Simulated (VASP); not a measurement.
Write the native input for VASP 6.6.1 that does the following.

```
Task                   : relaxation of the atoms
Functional             : PBEsol
Potentials or basis    : VASP PAW PBE potentials, release 64 (P, In_d)
Cutoff                 : 520 eV
k mesh                 : 9 × 9 × 1
Occupations            : gaussian, width 0.05 eV
Spin                   : no spin polarisation
Dipole correction      : yes
Further INCAR settings : ALGO = Fast; EDIFF = 1e-07; IBRION = 2; EDIFFG = -0.02; NSW = 80
```

The structure of InP lies in POSCAR:

```
InP
1.0
    4.1565024001      0.0000000000      0.0000000000
   -2.0782512000      3.5996366693      0.0000000000
    0.0000000000      0.0000000000     26.0297524944
P In
4 4
Direct
    0.0000000000      0.0000000000      0.2881318215
    0.3333333333      0.6666666667      0.4185122390
    0.6666666667      0.3333333333      0.5488926566
    0.0000000000      0.0000000000      0.6792730741
    0.3333333333      0.6666666667      0.3207269259
    0.6666666667      0.3333333333      0.4511073434
    0.0000000000      0.0000000000      0.5814877610
    0.3333333333      0.6666666667      0.7118681785
```

The input as run:

INCAR

```
SYSTEM = InP
ALGO = Fast
DIPOL = 0.5 0.5 0.500
EDIFF = 1E-7
EDIFFG = -0.02
ENCUT = 520
GGA = PS
IBRION = 2
IDIPOL = 3
ISIF = 2
ISMEAR = 0
KPAR = 4
LASPH = .TRUE.
LCHARG = .FALSE.
LDIPOL = .TRUE.
LREAL = .FALSE.
LWAVE = .FALSE.
NELM = 100
NSW = 80
PREC = Accurate
SIGMA = 0.05
```

KPOINTS

```
k-points
0
G
  9 9 1
  0 0 0
```

Potentials or basis: VASP PAW PBE potentials, release 64 (P, In_d).

Command:

```bash
$ cat potpaw_PBE.64/P/POTCAR potpaw_PBE.64/In_d/POTCAR > POTCAR
$ mpirun -np 4 vasp_std > vasp.out
```

It gave:

| Item | Value |
| --- | --- |
| Energy gained by relaxing | 6.6 meV/atom |
| Ionic steps | 12 |
| Largest force after relaxing | 0.013 eV/Å |
| Band gap on the k mesh | zero (bands 36 and 37 overlap by 0.24 eV) |

Caveat: the PAW data sets were made with another functional, which shifts forces and pressure a little; spin-orbit coupling is left out, which moves the levels of the heavy elements.

It took 22 min on 4 MPI ranks on Oxide Virtual Turin-like Processor, with other jobs on the host, peak memory 0.6 GiB a rank.
